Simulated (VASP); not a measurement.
Set up this calculation in VASP 6.6.1, as the native input.

```
Task                   : single point
Functional             : PBE
Potentials or basis    : VASP PAW PBE potentials, release 64 (B, As, Ru_pv)
Cutoff                 : 500 eV
k mesh                 : 6 × 6 × 6
Occupations            : gaussian, width 0.1 eV
Spin                   : collinear spin, ferromagnetic start
Starting moments       : [0.0, 0.0, 0.0, 0.0, 0.0, 1.0] μB
Dipole correction      : no
Further INCAR settings : ALGO = Normal; EDIFF = 1e-06; NBANDS = 28
```

The structure of B4AsRu lies in POSCAR:

```
B4AsRu
1.0
    0.0000000000      3.0478256839      3.0478256839
    3.0478256839      0.0000000000      3.0478256839
    3.0478256839      3.0478256839      0.0000000000
B As Ru
4 1 1
Direct
    0.3588117352      0.3588117352      0.3588117352
    0.9235647945      0.3588117352      0.3588117352
    0.3588117352      0.3588117352      0.9235647945
    0.3588117352      0.9235647945      0.3588117352
    0.0000000000      0.0000000000      0.0000000000
    0.7500000000      0.7500000000      0.7500000000
```

The cell was generated, and may not be a known phase.

One way to write it, as run:

INCAR

```
PREC = Accurate ; ENCUT = 500
EDIFF = 1E-6 ; ISMEAR = 0
SIGMA = 0.1 ; LREAL = F
LASPH = T ; NELM = 200
ALGO = Normal ; ISIF = 2
LWAVE = F ; LCHARG = F
ISPIN = 2 ; MAGMOM = 0 0 0 0 0 1
LORBIT = 11 ; LMAXMIX = 4
GGA = PE ; NBANDS = 28
GGA_COMPAT = F
```

KPOINTS

```
Automatic mesh
0
Gamma
  6 6 6
```

Potentials or basis: VASP PAW PBE potentials, release 64 (B, As, Ru_pv).

Run with:

```sh
$ cat potpaw_PBE.64/B/POTCAR potpaw_PBE.64/As/POTCAR potpaw_PBE.64/Ru_pv/POTCAR > POTCAR
$ mpirun -np 1 vasp_std > vasp.out
```

Results of the run:

| Property | Result |
| --- | --- |
| Pressure | 0.4 GPa |
| Largest force | 0.041 eV/Å |
| Net moment | 0.00 μB per cell |
| Valence electrons inside the program's atomic spheres | B 1.68; As 2.77; Ru 12.63 |

It took 42 s on 1 thread of Intel Xeon 8481C, on a shared host, peak memory 0.22 GiB.
